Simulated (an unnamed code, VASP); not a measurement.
**One calculation of P2C3, two programs**

File INCAR:

```
ALGO = Normal
EDIFF = 1E-6
ENCUT = 600
GGA = PE
GGA_COMPAT = F
ISIF = 2
ISMEAR = 0
ISPIN = 2
LASPH = T
LCHARG = F
LORBIT = 11
LREAL = F
LWAVE = F
MAGMOM = 0 0 1 1 1
NBANDS = 23
NELM = 200
PREC = Accurate
SIGMA = 0.1
```

File KPOINTS:

```
k-points
0
Gamma
  6 6 4
```

Contents of POSCAR:

```
P2C3
1.0
    2.8889925581      0.0000000000      0.0000000000
   -1.4444962791      2.5019409467      0.0000000000
    0.0000000000      0.0000000000      6.5772733277
P C
2 3
Direct
    0.3333333333      0.6666666667      0.2146545627
    0.6666666667      0.3333333333      0.7853454373
    0.3333333333      0.6666666667      0.6756924169
    0.6666666667      0.3333333333      0.3243075831
    0.0000000000      0.0000000000      0.0000000000
```

Input for the unnamed code:

```yaml
crystal:
  lattice:
    - [2.8889925581, 0.0, 0.0]
    - [-1.4444962791, 2.5019409467, 0.0]
    - [0.0, 0.0, 6.5772733277]
  atoms:
    - { symbol: P, position: [0.3333333333, 0.6666666667, 0.2146545627] }
    - { symbol: P, position: [0.6666666667, 0.3333333333, 0.7853454373] }
    - { symbol: C, position: [0.3333333333, 0.6666666667, 0.6756924169], spin: 1.0 }
    - { symbol: C, position: [0.6666666667, 0.3333333333, 0.3243075831], spin: 1.0 }
    - { symbol: C, position: [0.0, 0.0, 0.0], spin: 1.0 }
basis:
  ecutwfc: 420
kpoints:
  mp_grid: { grid: [6, 6, 4] }
hamiltonian:
  xc: pbe
scf:
  occupations: { method: gaussian, width: 0.1 }
  lower_state_search: "off"
output:
  forces: true
  stress: true
  eigenvalues: true
  populations: true
magnetization:
  spin_polarized: true
```

Change from the starting cell: species swapped into the Si2Rh3 type (P-3m1, No. 164).

Alike in both runs: task single point; functional PBE; k mesh 6 × 6 × 4; occupations gaussian, width 0.1 eV; collinear spin.

|  | VASP | unnamed code |
| --- | --- | --- |
| version | VASP 6.6.1 | unnamed code |
| potentials or method | VASP PAW PBE potentials, release 64 (P, C) | scalar-relativistic, plane waves, PAW |
| plane-wave cutoff (eV) | 600 | 420 |
| valence electrons in the cell | 22 | 22 |

The unnamed code gave:

- gap on the k mesh at the Fermi level (eV): none
- pressure (GPa): 0.1
- traceless stress, the component that is largest in VASP (GPa): 0.50
- rms of the force components (eV/Å): 0.013
- net moment per atom (μB): 0.04
- size of the moment on the site where the two differ most (μB): 0.11

Question: Which values does VASP return?

Answer: gap on the k mesh at the Fermi level (eV): none; pressure (GPa): -0.4; traceless stress, the component that is largest in VASP (GPa): 0.50; rms of the force components (eV/Å): 0.019; net moment per atom (μB): 0.04; size of the moment on the site where the two differ most (μB): 0.08.

Site moments also hang on the region over which each program counts them. Atom by atom the forces differ by 0.013 eV/Å (rms over components). A gap of «none» marks a metal or a gap that the smearing closes. The unnamed code's warnings: seeded moment not kept.

The k mesh is coarse, so the values compare programs but aren't converged.

How long it took:

- unnamed code: 10 s of wall time on 1 thread of an Intel Xeon at 2.7 GHz, started by `dft run input.yaml --threads 1 --pin off --max-ram 2560MiB --backend cpu --events-out ev --progress --plain --runs-dir out`.

Each run was timed once on a shared host, so it is rough. A time includes anything else that the run computed. The unnamed code was a development build. These times show the scale of the cost.
